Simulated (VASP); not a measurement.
# MoS2 (v_r1.a) in VASP: single point with PBEsol+D3(BJ)

Aim: the single point of MoS2 (v_r1.a) with PBEsol+D3(BJ).

Program: VASP 6.6.1. These are calculated values, not measurements. Logs are shortened: lines on timing, memory, paths and dates and some standing lists are left out, and cuts for length are marked.

## 1. The cell of the first run

The cell holds a slab with vacuum, 3 atoms: a = 3.149 Å, b = 3.149 Å, c = 24.520 Å, α = 90.00°, β = 90.00°, γ = 120.00°.

## 2. Single point, PBEsol+D3(BJ)

INCAR

```
  ALGO = Normal
  DIPOL = 0.5 0.5 0.380
  EDIFF = 1E-6
  ENCUT = 400
  GGA = PS
  GGA_COMPAT = F
  IDIPOL = 3
  ISIF = 2
  ISMEAR = 0
  IVDW = 12
  LASPH = T
  LCHARG = T
  LDIPOL = T
  LELF = T
  LREAL = F
  LVACPOTAV = T
  LVHAR = T
  LWAVE = F
  NBANDS = 20
  NELM = 120
  NELMDL = -8
  PREC = Accurate
  SIGMA = 0.04
```

KPOINTS

```
k-points
0
Gamma
  12 12 1
```

POSCAR

```
MoS2
1.0
    3.1489956712      0.0000000000      0.0000000000
   -1.5744978356      2.7271102477      0.0000000000
    0.0000000000      0.0000000000     24.5200000000
S Mo
2 1
Direct
    0.6666666667      0.3333333333      0.3163051859
    0.6666666667      0.3333333333      0.4427793355
    0.3333333333      0.6666666667      0.3795579606
```

Potentials or basis: VASP PAW PBE potentials, release 64 (S, Mo_sv).

Command:

```
> cat potpaw_PBE.64/S/POTCAR potpaw_PBE.64/Mo_sv/POTCAR > POTCAR
> mpirun -np 1 vasp_std > vasp.out
```

OUTCAR:

```text
EDIFF = 1E-6
   ENCUT = 400
   GGA = PS
   ISIF = 2
   ISMEAR = 0
   IVDW = 12
   LASPH = T
   LREAL = F
   NELM = 120
   NELMDL = -8
   PREC = Accurate
 IVDW          = 12

 ion  position               nearest neighbor table
   1  0.667  0.333  0.316-   3 2.39   3 2.39   3 2.39
   2  0.667  0.333  0.443-   3 2.39   3 2.39   3 2.39
   3  0.333  0.667  0.380-   2 2.39   2 2.39   2 2.39   1 2.39   1 2.39   1 2.39

  LATTYP: Found a hexagonal cell.
 ALAT       =     3.1489956712
 C/A-ratio  =     7.7866096242

  Lattice vectors:

 A1 = (   3.1489956712,   0.0000000000,   0.0000000000)
 A2 = (  -1.5744978356,   2.7271102477,   0.0000000000)
 A3 = (   0.0000000000,   0.0000000000,  24.5200000000)

Analysis of symmetry for initial positions (statically):
=====================================================================
 Subroutine PRICEL returns:
 Original cell was already a primitive cell.

 Routine SETGRP: Setting up the symmetry group for a
 hexagonal supercell.

 Subroutine GETGRP returns: Found  6 space group operations
 (whereof  6 operations were pure point group operations)
 out of a pool of 24 trial point group operations.

The static configuration has the point symmetry C_3v.

Analysis of symmetry for dynamics (positions and initial velocities):
=====================================================================
 Subroutine PRICEL returns:
 Original cell was already a primitive cell.

 Routine SETGRP: Setting up the symmetry group for a
 hexagonal supercell.

 Subroutine GETGRP returns: Found  6 space group operations
 (whereof  6 operations were pure point group operations)
 out of a pool of 24 trial point group operations.

The dynamic configuration has the point symmetry C_3v.

 Subroutine INISYM returns: Found  6 space group operations
 (whereof  6 operations are pure point group operations),
 and found     1 'primitive' translations

----------------------------------------------------------------------------------------

                                     Primitive cell

  volume of cell :     210.5694

  direct lattice vectors                    reciprocal lattice vectors
     3.148995671  0.000000000  0.000000000     0.317561567  0.183344256  0.000000000
    -1.574497836  2.727110248  0.000000000     0.000000000  0.366688512  0.000000000
     0.000000000  0.000000000 24.520000000     0.000000000  0.000000000  0.040783034

  length of vectors
     3.148995671  3.148995671 24.520000000     0.366688512  0.366688512  0.040783034

  position of ions in fractional coordinates (direct lattice)
     0.666666667  0.333333333  0.316305186
     0.666666667  0.333333333  0.442779335
     0.333333333  0.666666667  0.379557961

  ion indices of the primitive-cell ions
   primitive index   ion index
                 1           1
                 2           2
                 3           3

----------------------------------------------------------------------------------------

 KPOINTS: k-points

Automatic generation of k-mesh.
 Grid dimensions read from file:
 generate k-points for:   12   12    1

 Generating k-lattice:

  Cartesian coordinates                     Fractional coordinates (reciprocal lattice)
     0.026463464  0.015278688  0.000000000     0.083333333  0.000000000  0.000000000
     0.000000000  0.030557376  0.000000000     0.000000000  0.083333333  0.000000000
     0.000000000  0.000000000  0.040783034     0.000000000  0.000000000  1.000000000

  Length of vectors
     0.030557376  0.030557376  0.040783034

  Shift w.r.t. Gamma in fractional coordinates (k-lattice)
     0.000000000  0.000000000  0.000000000

 Subroutine IBZKPT returns following result:
 ===========================================

 Found     19 irreducible k-points:

 Following reciprocal coordinates:
            Coordinates               Weight
  0.000000  0.000000  0.000000      1.000000
  0.083333 -0.000000  0.000000      6.000000
  0.166667  0.000000  0.000000      6.000000
  0.250000  0.000000  0.000000      6.000000
  0.333333  0.000000  0.000000      6.000000
  0.416667  0.000000  0.000000      6.000000
[... 11 lines left out ...]
  0.333333  0.250000  0.000000     12.000000
  0.333333  0.333333  0.000000      2.000000
   k-points           NKPTS =     19   k-points in BZ     NKDIM =     19   number of bands    NBANDS=     20
   number of dos      NEDOS =    301   number of ions     NIONS =      3
   total plane-waves  NPLWV =  92160
   dimension x,y,z NGX =    24 NGY =   24 NGZ =  160
   dimension x,y,z NGXF=    48 NGYF=   48 NGZF=  320
   ions per type =               2   1
   NGX,Y,Z   is equivalent  to a cutoff of  12.67, 12.67, 10.85 a.u.
   NGXF,Y,Z  is equivalent  to a cutoff of  25.34, 25.34, 21.70 a.u.
 SYSTEM =  unknown system
   PREC   = accura    normal or accurate (medium, high low for compatibility)
   ISTART =      0    job   : 0-new  1-cont  2-samecut
   ICHARG =      2    charge: 1-file 2-atom 10-const
   ISPIN  =      1    spin polarized calculation?
   LNONCOLLINEAR =      F non collinear calculations
   LSORBIT =      F    spin-orbit coupling
   LASPH  =      T    aspherical Exc in radial PAW
   ENCUT  =  400.0 eV  29.40 Ry    5.42 a.u.   5.14  5.14 39.99*2*pi/ulx,y,z
   NELM   =    120;   NELMIN=  2; NELMDL= -8     # of ELM steps
   EDIFF  = 0.1E-05   stopping-criterion for ELM
   LREAL  =      F    real-space projection
   EDIFFG = 0.1E-04   stopping-criterion for IOM
   NSW    =      0    number of steps for IOM
   IBRION =     -1    ionic relax: 0-MD 1-quasi-New 2-CG
   NFREE  =      0    steps in history (QN), initial steepest desc. (CG)
   ISIF   =      2    stress and relaxation
   ISYM   =      2    0-nonsym 1-usesym 2-fastsym
   POTIM  = 0.5000    time-step for ionic-motion
   TEBEG  =    0.0;   TEEND  =   0.0 temperature during run
   PSTRESS=    0.0 pullay stress
   NELECT =      26.0000    total number of electrons
   NUPDOWN=      -1.0000    fix difference up-down
   EMIN   =  10.00;   EMAX   =-10.00  energy-range for DOS
   EFERMI =   0.00;   METHOD = LEGACY
   ISMEAR =     0;   SIGMA  =   0.04  broadening in eV -4-tet -1-fermi 0-gaus
   EFERMI_NEDOS =   21; number of points for ismear=-14 and -15
   IALGO  =     38    algorithm
   IMIX   =      4    mixing-type and parameters
     AMIX     =   0.40;   BMIX     =  1.00
     AMIX_MAG =   1.60;   BMIX_MAG =  1.00
  volume/ion in A,a.u.               =      70.19       473.66
  Fermi-wavevector in a.u.,A,eV,Ry     =   0.815206  1.540517  9.041906  0.664561
  Thomas-Fermi vector in A             =   1.925252
   LORBIT       =      0    0 simple, 1 ext, 2 COOP (PROOUT), +10 PAW based schemes
   GGA     = PS    functional components
   LHFCALC =     F    Hartree Fock is set to
   AEXX    =    0.0000 exact exchange contribution
   IVDW    =    12    specifies the selected vdW correction
   LEPSILON=     F    determine dielectric tensor
   LRPA    =     F    only Hartree local field effects (RPA)
 non-spin polarized calculation
 Gauss-broadening in eV      SIGMA  =   0.04
  energy-cutoff  :      400.00
  volume of cell :      210.57
 maximum number of plane-waves:      3854
 NGX is ok and might be reduce to    24
   NGX = 11   NGY = 11   NGZ = 79

 dipolmoment           0.000000      0.000000     -0.000080 electrons x Angstroem

 number of electron      25.9999998 magnetization

 dipolmoment           0.000000      0.000000      0.000031 electrons x Angstroem

 Free energy of the ion-electron system (eV)
  ---------------------------------------------------
  ext. energy  EPLUGINS =         0.00000000
  ---------------------------------------------------
  free energy    TOTEN  =       -23.42188969 eV

  energy without entropy =      -23.42188969  energy(sigma->0) =      -23.42188969

 E-fermi :  -2.4018     XC(G=0):  -3.1622

 val. band max:       -2.7348807897   @ k =   0.3333   0.3333   0.0000
 cond. band min:      -0.9646458314   @ k =   0.3333   0.3333   0.0000
 fundamental gap:      1.7702349582
 Fermi energy:        -2.4017652615

 k-point     1 :       0.0000    0.0000    0.0000
  band No.  band energies     occupation
      1     -63.4237      2.00000
      2     -37.6348      2.00000
      3     -37.3824      2.00000
      4     -37.3824      2.00000
      5     -16.9388      2.00000
      6     -15.5556      2.00000
[... 12 lines left out ...]
     19       2.9479      0.00000
     20       3.3816      0.00000

 k-point     2 :       0.0833   -0.0000    0.0000
  band No.  band energies     occupation
      1     -63.4208      2.00000
      2     -37.6291      2.00000
      3     -37.4115      2.00000
      4     -37.3891      2.00000
      5     -16.8299      2.00000
      6     -15.5121      2.00000
[... 12 lines left out ...]
     19       3.0866      0.00000
     20       3.5595      0.00000

 k-point     3 :       0.1667    0.0000    0.0000
  band No.  band energies     occupation
      1     -63.4127      2.00000
      2     -37.6133      2.00000
      3     -37.4908      2.00000
      4     -37.4069      2.00000
      5     -16.5200      2.00000
      6     -15.3885      2.00000
[... 12 lines left out ...]
     19       3.4919      0.00000
     20       3.9864      0.00000

 k-point     4 :       0.2500    0.0000    0.0000
  band No.  band energies     occupation
      1     -63.4017      2.00000
      2     -37.5977      2.00000
      3     -37.5917      2.00000
      4     -37.4316      2.00000
      5     -16.0606      2.00000
      6     -15.2066      2.00000
[... 314 lines left out ...]
 k-point    18 :       0.3333    0.2500    0.0000
  band No.  band energies     occupation
      1     -63.3756      2.00000
      2     -37.7335      2.00000
      3     -37.6032      2.00000
      4     -37.5403      2.00000
      5     -14.7294      2.00000
      6     -14.6519      2.00000
[... 12 lines left out ...]
     19       5.5692      0.00000
     20       6.6551      0.00000

 k-point    19 :       0.3333    0.3333    0.0000
  band No.  band energies     occupation
      1     -63.3741      2.00000
      2     -37.7022      2.00000
      3     -37.6524      2.00000
      4     -37.5374      2.00000
      5     -14.6444      2.00000
      6     -14.6079      2.00000
[... 12 lines left out ...]
     19       4.9335      0.00000
     20       6.9490      0.00000

------------------------ aborting loop because EDIFF is reached ----------------------------------------

 Edisp (eV)   -0.73568

 E8    (eV) :    -0.4823

  FORCE on cell =-STRESS in cart. coord.  units (eV):
  Direction    XX          YY          ZZ          XY          YZ          ZX
  --------------------------------------------------------------------------------------
  -------------------------------------------------------------------------------------
  Total      -0.99079    -0.99079     0.03331    -0.00000     0.00000    -0.00000
  in kB      -7.53874    -7.53874     0.25347    -0.00000     0.00000    -0.00000
  external pressure =       -4.94 kB  Pullay stress =        0.00 kB

 VOLUME and BASIS-vectors are now :
 -----------------------------------------------------------------------------
  energy-cutoff  :      400.00
  volume of cell :      210.57
      direct lattice vectors                 reciprocal lattice vectors
     3.148995671  0.000000000  0.000000000     0.317561567  0.183344256  0.000000000
    -1.574497836  2.727110248  0.000000000     0.000000000  0.366688512  0.000000000
     0.000000000  0.000000000 24.520000000     0.000000000  0.000000000  0.040783034

 POSITION                                       TOTAL-FORCE (eV/Angst)
 -----------------------------------------------------------------------------------
      1.57450      0.90904      7.75580         0.000000     -0.000000     -0.041771
      1.57450      0.90904     10.85695         0.000000      0.000000      0.053973
     -0.00000      1.81807      9.30676        -0.000000      0.000000     -0.012202
 -----------------------------------------------------------------------------------
    total drift:                                0.000000     -0.000000     -0.000002

  FREE ENERGIE OF THE ION-ELECTRON SYSTEM (eV)
  ---------------------------------------------------
  free  energy   TOTEN  =       -24.1575724352 eV

  energy  without entropy=      -24.1575724352  energy(sigma->0) =      -24.15757244

 vacuum level on the upper side and lower side of the slab         3.229         3.228
```

Run time: 3 min. Hardware: 1 thread of Intel Xeon 8259CL, shared host; peak memory 0.29 GiB.

Results:

| Item | Value |
| --- | --- |
| Free energy | -24.1576 eV |
| Largest force | 0.054 eV/Å |
| Band gap on the k mesh | 1.77 eV, direct |
| Dispersion energy per atom | -0.245 eV |

Forces on the atoms (eV/Å):
```
S    0.000  0.000 -0.042
S    0.000  0.000  0.054
Mo   0.000  0.000 -0.012
```

Caveat: the PAW data sets were made with another functional, which shifts forces and pressure a little.
